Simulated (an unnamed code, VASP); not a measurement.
One calculation of SnO2, two programs

```xyz
3
Lattice="1.5724 0.9078 4.7834 -1.5724 0.9078 4.7834 0.0000 -1.8157 4.7834" Properties=species:S:1:pos:R:3 pbc="T T T"
Sn    0.0000    0.0000    7.1751
O     0.0000    0.0000    3.2053
O     0.0000    0.0000   11.1450
```

Alike in both runs: task single point; functional PBE; k mesh 12 × 12 × 12; occupations gaussian, width 0.05 eV; no spin polarisation.

|  | VASP | unnamed code |
| --- | --- | --- |
| version | VASP 6.6.1 | unnamed code |
| potentials or method | VASP PAW PBE potentials, release 64 (Sn_d, O) | scalar-relativistic, plane waves, PAW |
| plane-wave cutoff (eV) | 520 | 520 |
| valence electrons in the cell | 26 | 26 |

```csv
,VASP,unnamed code,unnamed code less VASP
gap on the k mesh at the Fermi level (eV),2.95,2.96,+0.009
least direct gap on the mesh (eV),3.90,3.89,-0.004
rms of the force components (eV/Å),1.891,1.853,-0.0384
```

Atom by atom the forces differ by 0.038 eV/Å (rms over components). The functional is the same, so the differences come from potentials, cutoffs and numerics.

How long it took:

- unnamed code: 30 s of wall time on 1 thread of an Arm Neoverse N1, started by `dft run input.yaml --threads 1 --pin off --max-ram 2048MiB --backend cpu --events-out ev --progress --plain --runs-dir out`.

Each time is that of a single run on a host shared with other jobs, which can slow it. A time includes anything else that the run computed. The unnamed code was a development build. These times show the scale of the cost.
